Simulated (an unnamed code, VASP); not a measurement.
YBe: VASP beside the unnamed code

```
CELL_PARAMETERS angstrom
3.13541 0.00000 0.00000
0.00000 3.13541 0.00000
0.00000 0.00000 8.00056
ATOMIC_POSITIONS crystal
Y 0.50000 0.00000 0.68397
Y 0.00000 0.50000 0.31603
Be 0.50000 0.00000 0.05747
Be 0.00000 0.50000 0.94253
```

Alike in both runs: functional PBE; k mesh 14 × 14 × 6; occupations gaussian, width 0.1 eV; no spin polarisation.

The unnamed code relaxed the structure, and its values are those at the end. VASP's run is a single point on that final structure, the one shown.

|  | VASP | unnamed code |
| --- | --- | --- |
| version | VASP 6.6.1 | unnamed code |
| potentials or method | VASP PAW PBE potentials, release 64 (Y_sv, Be) | scalar-relativistic, plane waves, PAW |
| plane-wave cutoff (eV) | 520 | 420 |
| valence electrons in the cell | 26 | 26 |

VASP gave:

```
gap on the k mesh at the Fermi level (eV) : none
pressure (GPa)                            : -0.1
rms of the force components (eV/Å)        : 0.005
```

Task: Estimate the unnamed code's values.

Result: gap on the k mesh at the Fermi level (eV): none; pressure (GPa): 0.0; rms of the force components (eV/Å): 0.002.

A gap of «none» marks a metal or a gap that the smearing closes.

Cost of the runs:

- unnamed code: 136 s of wall time on 1 thread of an Arm Neoverse N1, started by `dft run input.yaml --threads 1 --pin off --max-ram 2560MiB --backend cpu --events-out ev --progress --plain --runs-dir out`.

Each run was timed once on a shared host, so it is rough. The unnamed code's time covers its whole relaxation, of 6 steps. The unnamed code was a development build.
